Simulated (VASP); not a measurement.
ZnS, 4 atoms in the cell. It takes space group P6_3mc (No. 186, hexagonal). The conventional cell has a = 3.845 Å, b = 3.845 Å, c = 6.307 Å, α = 90.00°, β = 90.00°, γ = 120.00°. Zn (site symmetry 3m) has 4 S at 2.36 Å within 3.1 Å. S (site symmetry 3m) has 4 Zn at 2.36 Å within 3.1 Å.  This cell differs from its parent crystal: equal strain along all axes, cell held: +1.0 %.

| Quantity | Value |
| --- | --- |
| Program | VASP 6.6.1 |
| Task | relaxation of the atoms |
| Functional | r2SCAN |
| Potentials or basis | VASP PAW PBE potentials, release 64 (Zn, S) |
| Cutoff | 520 eV |
| k mesh | 6 × 6 × 4 |
| Occupations | gaussian, width 0.02 eV |
| Spin | no spin polarisation |
| Dipole correction | no |
| Further INCAR settings | ALGO = Normal; EDIFF = 1e-07; IBRION = 2; EDIFFG = -0.008; NSW = 60 |

Potentials or basis: VASP PAW PBE potentials, release 64 (Zn, S).

Launch:

```bash
$ cat potpaw_PBE.64/Zn/POTCAR potpaw_PBE.64/S/POTCAR > POTCAR
$ cp INCAR.step1 INCAR
$ mpirun -np 1 vasp_std > vasp.out
$ cp INCAR.step2 INCAR
$ mpirun -np 1 vasp_std > vasp.out
```

Hardware: 1 thread of Intel Xeon 8259CL, on a shared host.

**Question.** Estimate the wall time of this run.

**Answer.** It took 9.7 min on 1 thread of Intel Xeon 8259CL, on a shared host, peak memory 0.23 GiB. Counts: k points 21, ion steps 2.
